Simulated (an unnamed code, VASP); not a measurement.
Si in VASP and in the unnamed code

```xyz
8
Lattice="-3.3617 3.3617 3.3617 3.3617 -3.3617 3.3617 3.3617 3.3617 -3.3617" Properties=species:S:1:pos:R:3 pbc="T T T"
Si    0.6769    0.6769    0.6769
Si   -0.6769    2.6848    0.6769
Si    0.6769   -0.6769    2.6848
Si    2.6848    0.6769   -0.6769
Si    2.6848    2.6848    2.6848
Si    0.6769    4.0386   -0.6769
Si   -0.6769    0.6769    4.0386
Si    4.0386   -0.6769    0.6769
```

Change from the starting cell: volume scaled by 1.04, ions relaxed.

Alike in both runs: functional PBE; k mesh 10 × 10 × 10; occupations fermi-dirac, width 0.05 eV; no spin polarisation.

The unnamed code relaxed the structure, and its values are those at the end. VASP's run is a single point on that final structure, the one shown.

```csv
,VASP,unnamed code
version,VASP 6.6.1,unnamed code
potentials or method,"VASP PAW PBE potentials, release 64 (Si)","plane-wave PAW, scalar-relativistic"
plane-wave cutoff (eV),520,420
valence electrons in the cell,32,32
```

The unnamed code gave:

```
pressure (GPa)                     : -2.3
rms of the force components (eV/Å) : 0.004
```

Q: What did VASP give for the same quantities?

A: Pressure (GPa): -2.3; rms of the force components (eV/Å): 0.003.

The unnamed code's warnings: stress scf threshold loose.

How long it took:

- unnamed code: 21 s of wall time on 1 thread of an Intel Xeon 6975P-C (Granite Rapids), started by `dft run input.yaml --threads 1 --pin off --max-ram 3072MiB --backend cpu --events-out ev --progress --plain --runs-dir out`.

Each time is that of a single run on a host shared with other jobs, which can slow it. The unnamed code's time covers its whole relaxation, of 3 steps. The unnamed code was a development build.
